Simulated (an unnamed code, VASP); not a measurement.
## Ga9As8: VASP beside the unnamed code

```
Ga As
1.0
     0.00000    5.75018    5.75018
     5.75018    0.00000    5.75018
     5.75018    5.75018    0.00000
Ga As
9 8
Direct
  0.99279 0.00712 0.99295
  0.99344 0.00664 0.50648
  0.00063 0.50106 0.99767
  0.99356 0.49355 0.50636
  0.50713 0.00712 0.99296
  0.49979 0.99965 0.50077
  0.50704 0.49288 0.99304
  0.50652 0.49356 0.50635
  0.25102 0.75181 0.24613
  0.12175 0.13449 0.12201
  0.12839 0.12403 0.62363
  0.12190 0.62184 0.12210
  0.12278 0.62277 0.63168
  0.62356 0.12362 0.12926
  0.62395 0.12404 0.62363
  0.63415 0.62184 0.12210
  0.62403 0.62826 0.62368
```

Alike in both runs: functional PBE; k mesh 2 × 2 × 2; occupations fermi-dirac, width 0.15 eV; no spin polarisation.

The unnamed code relaxed the structure, and its values are those at the end. VASP's run is a single point on that final structure, the one shown.

|  | VASP | unnamed code |
| --- | --- | --- |
| version | VASP 6.6.1 | unnamed code |
| potentials or method | VASP PAW PBE potentials, release 64 (Ga_d, As) | scalar-relativistic, plane waves, PAW |
| plane-wave cutoff (eV) | 520 | 420 |
| valence electrons in the cell | 157 | 237 |

|  | VASP | unnamed code | unnamed code less VASP |
| --- | --- | --- | --- |
| rms of the force components (eV/Å) | 0.020 | 0.018 | -0.0019 |

VASP's potentials hold 157 valence electrons a cell and the unnamed code's 237, so a difference there can come from the potentials and not from the codes.

The k mesh is coarse, so the values compare programs but aren't converged.

Cost of the runs:

- unnamed code: 18 s of wall time on 2 threads of an Intel Xeon 6975P-C (Granite Rapids), started by `dft run input.yaml --threads 2 --pin off --max-ram 5120MiB --backend cpu --events-out ev --progress --plain --runs-dir out`.

Each time is that of a single run on a shared host, so it is rough. The unnamed code's time covers its whole relaxation, of 3 steps. The unnamed code was a development build.
